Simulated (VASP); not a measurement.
# Cd3F (R-3c) in VASP: single point with PBE

Aim: the single point of Cd3F with PBE.

Program: VASP 6.6.1. These are calculated values, not measurements. Logs are shortened: lines on timing, memory, paths and dates and some standing lists are left out, and cuts for length are marked.

### 1 The cell of the first run

The structure is trigonal, space group R-3c (No. 167). The conventional cell has a = 6.271 Å, b = 6.271 Å, c = 15.830 Å, α = 90.00°, β = 90.00°, γ = 120.00°. Cd (site symmetry 2) has 2 F at 2.29 Å within 3.0 Å. Within 3.0 Å of F (site symmetry -3) lie 6 Cd at 2.29 Å.

### 2 Single point, PBE, collinear spin

The input, INCAR:

```
SYSTEM = Cd3F
PREC = Accurate
ENCUT = 600
EDIFF = 1E-6
ISMEAR = 0
SIGMA = 0.1
LREAL = .FALSE.
LASPH = .TRUE.
NELM = 200
ALGO = Normal
ISIF = 2
LWAVE = .FALSE.
LCHARG = .FALSE.
ISPIN = 2
MAGMOM = 0 0 0 0 0 0 1 1
LORBIT = 11
GGA = PE
NBANDS = 57
GGA_COMPAT = .FALSE.
KPAR = 4
```

The input, KPOINTS:

```
Automatic mesh
0
G
  6 6 6
  0 0 0
```

The input, POSCAR:

```
Cd3F
1.0
    3.1354458927      1.8102505301      5.2765911947
   -3.1354458927      1.8102505301      5.2765911947
    0.0000000000     -3.6205010603      5.2765911947
Cd F
6 2
Direct
    0.1775000000      0.3225000000      0.7500000000
    0.7500000000      0.1775000000      0.3225000000
    0.3225000000      0.7500000000      0.1775000000
    0.8225000000      0.6775000000      0.2500000000
    0.2500000000      0.8225000000      0.6775000000
    0.6775000000      0.2500000000      0.8225000000
    0.5000000000      0.5000000000      0.5000000000
    0.0000000000      0.0000000000      0.0000000000
```

Potentials or basis: VASP PAW PBE potentials, release 64 (Cd, F).

On the command line:

```bash
$ cat potpaw_PBE.64/Cd/POTCAR potpaw_PBE.64/F/POTCAR > POTCAR
$ mpirun -np 4 vasp_std > vasp.out
```

OUTCAR:

```text
SYSTEM = Cd3F
   PREC = Accurate
   ENCUT = 600
   EDIFF = 1E-6
   ISMEAR = 0
   LREAL = .FALSE.
   LASPH = .TRUE.
   NELM = 200
   ISIF = 2
   ISPIN = 2
   LORBIT = 11
   GGA = PE

 ion  position               nearest neighbor table
   1  0.178  0.322  0.750-   7 2.29   8 2.29   5 3.23   6 3.23   5 3.23   6 3.23   2 3.23   3 3.23
                             2 3.23   3 3.23
   2  0.750  0.178  0.322-   8 2.29   7 2.29   4 3.23   6 3.23   6 3.23   4 3.23   1 3.23   1 3.23
                             3 3.23   3 3.23
   3  0.322  0.750  0.178-   7 2.29   8 2.29   4 3.23   5 3.23   5 3.23   4 3.23   1 3.23   1 3.23
                             2 3.23   2 3.23
   4  0.822  0.678  0.250-   7 2.29   8 2.29   3 3.23   2 3.23   2 3.23   3 3.23   6 3.23   5 3.23
                             6 3.23   5 3.23
   5  0.250  0.822  0.678-   8 2.29   7 2.29   1 3.23   3 3.23   3 3.23   1 3.23   4 3.23   4 3.23
                             6 3.23   6 3.23
   6  0.678  0.250  0.822-   7 2.29   8 2.29   1 3.23   2 3.23   2 3.23   1 3.23   4 3.23   4 3.23
                             5 3.23   5 3.23
   7  0.500  0.500  0.500-   1 2.29   4 2.29   3 2.29   6 2.29   5 2.29   2 2.29
   8  0.000  0.000  0.000-   1 2.29   4 2.29   2 2.29   5 2.29   3 2.29   6 2.29

  LATTYP: Found a trigonal (rhomboedric) cell.
 ALAT       =     6.3992532817
 COS(alpha) =     0.5198576460

  Lattice vectors:

 A1 = (   3.1354458927,   1.8102505301,   5.2765911947)
 A2 = (  -3.1354458927,   1.8102505301,   5.2765911947)
 A3 = (   0.0000000000,  -3.6205010603,   5.2765911947)

Analysis of symmetry for initial positions (statically):
=====================================================================
 Subroutine PRICEL returns:
 Original cell was already a primitive cell.

 Routine SETGRP: Setting up the symmetry group for a
 trigonal (rhombohedral) supercell.

 Subroutine GETGRP returns: Found 12 space group operations
 (whereof  6 operations were pure point group operations)
 out of a pool of 12 trial point group operations.

The static configuration has the point symmetry S_6 .
 The point group associated with its full space group is D_3d.

Analysis of symmetry for dynamics (positions and initial velocities):
=====================================================================
 Subroutine PRICEL returns:
 Original cell was already a primitive cell.

 Routine SETGRP: Setting up the symmetry group for a
 trigonal (rhombohedral) supercell.

 Subroutine GETGRP returns: Found 12 space group operations
 (whereof  6 operations were pure point group operations)
 out of a pool of 12 trial point group operations.

The dynamic configuration has the point symmetry S_6 .
 The point group associated with its full space group is D_3d.

Analysis of structural, dynamic, and magnetic symmetry:
=====================================================================
 Subroutine PRICEL returns:
 Original cell was already a primitive cell.

 Routine SETGRP: Setting up the symmetry group for a
 trigonal (rhombohedral) supercell.

 Subroutine GETGRP returns: Found 12 space group operations
 (whereof  6 operations were pure point group operations)
 out of a pool of 12 trial point group operations.

The overall configuration has the point symmetry S_6 .
 The point group associated with its full space group is D_3d.

 Subroutine INISYM returns: Found 12 space group operations
 (whereof  6 operations are pure point group operations),
 and found     1 'primitive' translations

----------------------------------------------------------------------------------------

                                     Primitive cell

  volume of cell :     179.6978

  direct lattice vectors                    reciprocal lattice vectors
     3.135445893  1.810250530  5.276591195     0.159466952  0.092068288  0.063172097
    -3.135445893  1.810250530  5.276591195    -0.159466952  0.092068288  0.063172097
     0.000000000 -3.620501060  5.276591195     0.000000000 -0.184136575  0.063172097

  length of vectors
     6.399253282  6.399253282  6.399253282     0.194671498  0.194671498  0.194671498

  position of ions in fractional coordinates (direct lattice)
     0.177500000  0.322500000  0.750000000
     0.750000000  0.177500000  0.322500000
     0.322500000  0.750000000  0.177500000
     0.822500000  0.677500000  0.250000000
     0.250000000  0.822500000  0.677500000
[... 76 lines left out ...]
 SYSTEM =  Cd3F
   PREC   = accura    normal or accurate (medium, high low for compatibility)
   ISTART =      0    job   : 0-new  1-cont  2-samecut
   ICHARG =      2    charge: 1-file 2-atom 10-const
   ISPIN  =      2    spin polarized calculation?
   LNONCOLLINEAR =      F non collinear calculations
   LSORBIT =      F    spin-orbit coupling
   LASPH  =      T    aspherical Exc in radial PAW
   ENCUT  =  600.0 eV  44.10 Ry    6.64 a.u.  12.78 12.78 12.78*2*pi/ulx,y,z
   NELM   =    200;   NELMIN=  2; NELMDL= -5     # of ELM steps
   EDIFF  = 0.1E-05   stopping-criterion for ELM
   LREAL  =      F    real-space projection
   EDIFFG = 0.1E-04   stopping-criterion for IOM
   NSW    =      0    number of steps for IOM
   IBRION =     -1    ionic relax: 0-MD 1-quasi-New 2-CG
   NFREE  =      0    steps in history (QN), initial steepest desc. (CG)
   ISIF   =      2    stress and relaxation
   ISYM   =      2    0-nonsym 1-usesym 2-fastsym
   POTIM  = 0.5000    time-step for ionic-motion
   TEBEG  =    0.0;   TEEND  =   0.0 temperature during run
   PSTRESS=    0.0 pullay stress
   NELECT =      86.0000    total number of electrons
   NUPDOWN=      -1.0000    fix difference up-down
   EMIN   =  10.00;   EMAX   =-10.00  energy-range for DOS
   EFERMI =   0.00;   METHOD = LEGACY
   ISMEAR =     0;   SIGMA  =   0.10  broadening in eV -4-tet -1-fermi 0-gaus
   EFERMI_NEDOS =   21; number of points for ismear=-14 and -15
   IALGO  =     38    algorithm
   IMIX   =      4    mixing-type and parameters
     AMIX     =   0.40;   BMIX     =  1.00
     AMIX_MAG =   1.60;   BMIX_MAG =  1.00
  volume/ion in A,a.u.               =      22.46       151.58
  Fermi-wavevector in a.u.,A,eV,Ry     =   1.280541  2.419871 22.310626  1.639785
  Thomas-Fermi vector in A             =   2.412963
   LORBIT       =     11    0 simple, 1 ext, 2 COOP (PROOUT), +10 PAW based schemes
   GGA     = PE    functional components
   LHFCALC =     F    Hartree Fock is set to
   AEXX    =    0.0000 exact exchange contribution
   IVDW    =     0    specifies the selected vdW correction
   LEPSILON=     F    determine dielectric tensor
   LRPA    =     F    only Hartree local field effects (RPA)
 spin polarized calculation
 Gauss-broadening in eV      SIGMA  =   0.10
  energy-cutoff  :      600.00
  volume of cell :      179.70
 maximum number of plane-waves:      6082
 NGX is ok and might be reduce to    54
   NGX = 25   NGY = 25   NGZ = 25

 number of electron      86.0000000 magnetization       0.0007000

 number of electron      86.0000000 magnetization      -0.0001338

 Free energy of the ion-electron system (eV)
  ---------------------------------------------------
  ext. energy  EPLUGINS =         0.00000000
  ---------------------------------------------------
  free energy    TOTEN  =        -8.91865876 eV

  energy without entropy =       -8.89683706  energy(sigma->0) =       -8.90774791

 E-fermi :   1.7956     XC(G=0):  -9.8042

 val. band max:        1.7897637720   @ k =  -0.1667   0.3333   0.1667
 cond. band min:       1.7974398857   @ k =   0.5000   0.3333   0.1667
 fundamental gap:      0.0076761136
 Fermi energy:         1.7955649329

 spin component 1

 k-point     1 :       0.0000    0.0000    0.0000
  band No.  band energies     occupation
      1     -23.9673      1.00000
      2     -23.8439      1.00000
      3      -8.6432      1.00000
      4      -8.6432      1.00000
      5      -8.5784      1.00000
      6      -7.5015      1.00000
[... 1381 lines left out ...]
     54       7.4303      0.00000
     55       8.8690      0.00000

 [... further k-points ...]

 spin component 2

 k-point     1 :       0.0000    0.0000    0.0000
  band No.  band energies     occupation
      1     -23.9674      1.00000
      2     -23.8440      1.00000
      3      -8.6433      1.00000
      4      -8.6433      1.00000
      5      -8.5784      1.00000
      6      -7.5015      1.00000
[... 1381 lines left out ...]
     54       7.4303      0.00000
     55       8.8691      0.00000

 [... further k-points ...]

 [bands above 55 left out]

------------------------ aborting loop because EDIFF is reached ----------------------------------------

  FORCE on cell =-STRESS in cart. coord.  units (eV):
  Direction    XX          YY          ZZ          XY          YZ          ZX
  --------------------------------------------------------------------------------------
  -------------------------------------------------------------------------------------
  Total       10.8824884     10.8824884     10.0996193      0.0000000     -0.0000000      0.0000000
  in kB       97.0277814     97.0277814     90.0477558      0.0000000     -0.0000000      0.0000000
  external PRESSURE =      94.7011062 kB  Pullay stress =       0.0000000 kB

 VOLUME and BASIS-vectors are now :
 -----------------------------------------------------------------------------
  energy-cutoff  :      600.00
  volume of cell :      179.70
      direct lattice vectors                 reciprocal lattice vectors
     3.135445893  1.810250530  5.276591195     0.159466952  0.092068288  0.063172097
    -3.135445893  1.810250530  5.276591195    -0.159466952  0.092068288  0.063172097
     0.000000000 -3.620501060  5.276591195     0.000000000 -0.184136575  0.063172097

 POSITION                                       TOTAL-FORCE (eV/Angst)
 -----------------------------------------------------------------------------------
     -0.45464     -1.81025      6.59574        -0.854757     -0.000000      0.000000
      1.79504      0.51140      6.59574         0.427379     -0.740241     -0.000000
     -1.34040      1.29885      6.59574         0.427379      0.740241     -0.000000
      0.45464      1.81025      9.23403         0.854757     -0.000000      0.000000
     -1.79504     -0.51140      9.23403        -0.427379      0.740241     -0.000000
      1.34040     -1.29885      9.23403        -0.427379     -0.740241     -0.000000
      0.00000     -0.00000      7.91489        -0.000000     -0.000000     -0.000000
      0.00000      0.00000      0.00000         0.000000     -0.000000     -0.000000
 -----------------------------------------------------------------------------------
    total drift:                                0.000000      0.000000      0.000000

  FREE ENERGIE OF THE ION-ELECTRON SYSTEM (eV)
  ---------------------------------------------------
  free  energy   TOTEN  =        -8.9186587559 eV

  energy  without entropy=       -8.8968370612  energy(sigma->0) =       -8.90774791

 total charge

# of ion       s       p       d       tot
------------------------------------------
    1        0.518   0.192   9.550  10.260
    2        0.518   0.192   9.550  10.260
    3        0.518   0.192   9.550  10.260
    4        0.518   0.192   9.550  10.260
    5        0.518   0.192   9.550  10.260
    6        0.518   0.192   9.550  10.260
    7        1.774   4.351   0.000   6.125
    8        1.774   4.351   0.000   6.125
--------------------------------------------------
tot          6.658   9.851  57.301  73.810

 magnetization (x)

# of ion       s       p       d       tot
------------------------------------------
    1       -0.000  -0.000  -0.000  -0.000
    2       -0.000  -0.000  -0.000  -0.000
    3       -0.000  -0.000  -0.000  -0.000
    4       -0.000  -0.000  -0.000  -0.000
    5       -0.000  -0.000  -0.000  -0.000
    6       -0.000  -0.000  -0.000  -0.000
    7       -0.000  -0.000   0.000  -0.000
    8       -0.000  -0.000   0.000  -0.000
--------------------------------------------------
tot         -0.000  -0.000  -0.000  -0.000
```

Run time: 5.5 min. Hardware: 4 MPI ranks of Intel Xeon Platinum 8259CL at 2.50GHz (Skylake/Cascade Lake), shared host; peak memory 0.86 GiB.

Results:

```yaml
Free_energy: -8.9187 eV
Pressure: 9.5 GPa
Largest_force: 0.855 eV/Å
Band_gap_on_the_k_mesh: zero (filled and empty bands overlap)
Net_moment: 0.00 μB per cell
Valence_electrons_inside_the_program's_atomic_spheres: Cd 10.26; F 6.12
```

Forces on the atoms (eV/Å):
```
Cd  -0.855  0.000  0.000
Cd   0.427 -0.740  0.000
Cd   0.427  0.740  0.000
Cd   0.855  0.000  0.000
Cd  -0.427  0.740  0.000
Cd  -0.427 -0.740  0.000
F    0.000  0.000  0.000
F    0.000  0.000  0.000
```

Caveat: the cell stands under pressure.
